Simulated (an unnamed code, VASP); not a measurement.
# Two plane-wave programs on Pt

```
CELL_PARAMETERS angstrom
3.17477 0.00000 0.00000
-1.58738 2.39081 0.00000
0.00000 0.00000 4.79213
ATOMIC_POSITIONS crystal
Pt 0.66667 0.33333 0.75000
Pt 0.33333 0.66667 0.25000
```

Change from the starting cell: strain +0.1500 x Voigt [1, 0, 0, 0, 0, 0], atoms carried along.

Alike in both runs: task single point; functional PBEsol; k mesh 18 × 18 × 10; occupations gaussian, width 0.15 eV; no spin polarisation.

```csv
,VASP,unnamed code
version,VASP 6.6.1,unnamed code
potentials or method,"VASP PAW PBE potentials, release 64 (Pt)","scalar-relativistic, plane waves, PAW"
plane-wave cutoff (eV),520,420
valence electrons in the cell,20,36
```

VASP gave:

- gap on the k mesh at the Fermi level (eV): none
- pressure (GPa): -30.2
- traceless stress, the component that is largest in VASP (GPa): -0.54
- rms of the force components (eV/Å): 0.031

Question: What did the unnamed code give for the same quantities?

Answer: gap on the k mesh at the Fermi level (eV): none; pressure (GPa): -29.9; traceless stress, the component that is largest in VASP (GPa): -0.54; rms of the force components (eV/Å): 0.031.

VASP's potentials were made for PBE, not for PBEsol. Atom by atom the forces differ by 0.001 eV/Å (rms over components). A gap of «none» marks a metal or a gap that the smearing closes. Both programs put the cell under strong tension, so it lies far from rest at this level. The functional is the same, so the differences come from potentials, cutoffs and numerics. VASP's potentials hold 20 valence electrons a cell and the unnamed code's 36, so a difference there can come from the potentials and not from the codes.

Spin-orbit coupling is off throughout. Noted on VASP's run: the cell as given lies far from equilibrium.

Run times:

|  | VASP | unnamed code |
| --- | --- | --- |
| wall time | not given | 11 s |
| run on | 1 core | 1 thread |
| processor | AMD EPYC 9R45 (Zen 5) | Intel Xeon Platinum 8488C (Sapphire Rapids) |
| launch command | `mpirun -np 1 vasp_std > vasp.out` | `dft run input.yaml --threads 1 --pin off --max-ram 2560MiB --backend cpu --events-out ev --progress --plain --runs-dir out` |

Each run was timed once on a shared host, so it is rough. A run may also have computed things that aren't shown. The unnamed code was a development build.
